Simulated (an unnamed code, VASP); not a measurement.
Two plane-wave programs on F

File INCAR:

```
  PREC = Accurate
  ENCUT = 600
  EDIFF = 1E-7
  ISMEAR = 0
  SIGMA = 0.1
  LREAL = False
  LASPH = True
  NELM = 100
  ALGO = Normal
  ISIF = 3
  LWAVE = False
  LCHARG = False
  GGA = PS
  IBRION = 2
  NSW = 100
  EDIFFG = -0.01
```

The input KPOINTS:

```
regular mesh
0
Gamma
  28 28 28
```

POSCAR

```
F
1.0
    0.0000000000      1.6616362119      1.6616362119
    1.6616362119      0.0000000000      1.6616362119
    1.6616362119      1.6616362119      0.0000000000
F
1
Direct
    0.0000000000      0.0000000000      0.0000000000
```

Input for the unnamed code:

```yaml
crystal:
  lattice:
    - [0.0, 1.6616362119, 1.6616362119]
    - [1.6616362119, 0.0, 1.6616362119]
    - [1.6616362119, 1.6616362119, 0.0]
  atoms:
    - { symbol: F, position: [0.0, 0.0, 0.0] }
basis:
  ecutwfc: 420
kpoints:
  mp_grid: { grid: [28, 28, 28] }
hamiltonian:
  xc: pbesol
scf:
  occupations: { method: gaussian, width: 0.1 }
output:
  forces: true
  stress: true
  eigenvalues: true
relax:
  adjacent_minimum: "off"
  f_tol: 0.01
  max_steps: 80
  cell: { stress_tol: 0.05 }
```

Alike in both runs: task relaxation of cell and atoms; functional PBEsol; k mesh 28 × 28 × 28; occupations gaussian, width 0.1 eV; no spin polarisation.

|  | VASP | unnamed code |
| --- | --- | --- |
| version | VASP 6.6.1 | unnamed code |
| potentials or method | VASP PAW PBE potentials, release 64 (F) | scalar-relativistic, plane waves, PAW |
| plane-wave cutoff (eV) | 600 | 420 |
| valence electrons in the cell | 7 | 7 |

```tsv
	VASP	unnamed code	unnamed code less VASP
gap on the k mesh at the Fermi level, each at its own relaxed structure (eV)	none	none	-
relaxed volume (Å³/atom)	9.08	9.16	+0.077
relaxed length of the cell vector where the two differ most in proportion (Å)	2.342	2.349	+0.0066
```

VASP's potentials were made for PBE, not for PBEsol. A gap of «none» marks a metal or a gap that the smearing closes.
